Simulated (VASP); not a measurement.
Wanted: the native input for a VASP 6.6.1 run.

| Property | Result |
| --- | --- |
| Task | single point |
| Functional | PBE |
| Potentials or basis | VASP PAW PBE potentials, release 64 (Al, Ni) |
| Cutoff | 600 eV |
| k mesh | 18 × 18 × 18 |
| Occupations | gaussian, width 0.15 eV |
| Spin | no spin polarisation |
| Dipole correction | no |
| Further INCAR settings | ALGO = Normal; EDIFF = 1e-06; NBANDS = 21 |

The structure of AlNi lies in POSCAR:

```
AlNi
1.0
   -2.8930835280      0.0000000000     -2.8930835280
    0.0000000000     -2.8930835280     -2.8930835280
   -2.8930835280     -2.8930835280      0.0000000000
Al Ni
2 2
Direct
    0.0000000000      0.0000000000      0.0000000000
    0.5000000000      0.5000000000      0.5000000000
    0.2551847794      0.2551847794      0.2448152206
    0.7448152206      0.7448152206      0.7551847794
```

This cell differs from its parent crystal: atoms displaced along a vibrational mode.

These files were run (other wordings do the same):

INCAR

```
  PREC = Accurate
  ENCUT = 600
  EDIFF = 1E-6
  ISMEAR = 0
  SIGMA = 0.15
  LREAL = F
  LASPH = T
  NELM = 120
  ALGO = Normal
  ISIF = 2
  LWAVE = F
  LCHARG = F
  GGA = PE
  NBANDS = 21
  GGA_COMPAT = F
```

KPOINTS

```
regular mesh
0
Gamma
  18 18 18
```

Potentials or basis: VASP PAW PBE potentials, release 64 (Al, Ni).

The run is started by

```console
$ cat potpaw_PBE.64/Al/POTCAR potpaw_PBE.64/Ni/POTCAR > POTCAR
$ mpirun -np 1 vasp_std > vasp.out
```

It gave:

```json
{
 "Pressure": "0.1 GPa",
 "Largest force": "0.174 eV/Å",
 "Band gap on the k mesh": "zero (bands 13 and 14 overlap by 2.80 eV)"
}
```

Caveat: the cell differs from its parent crystal (atoms displaced along a vibrational mode).

It took 14 min on 1 thread of Oxide Virtual Turin-like Processor (shared host), peak memory 0.59 GiB.
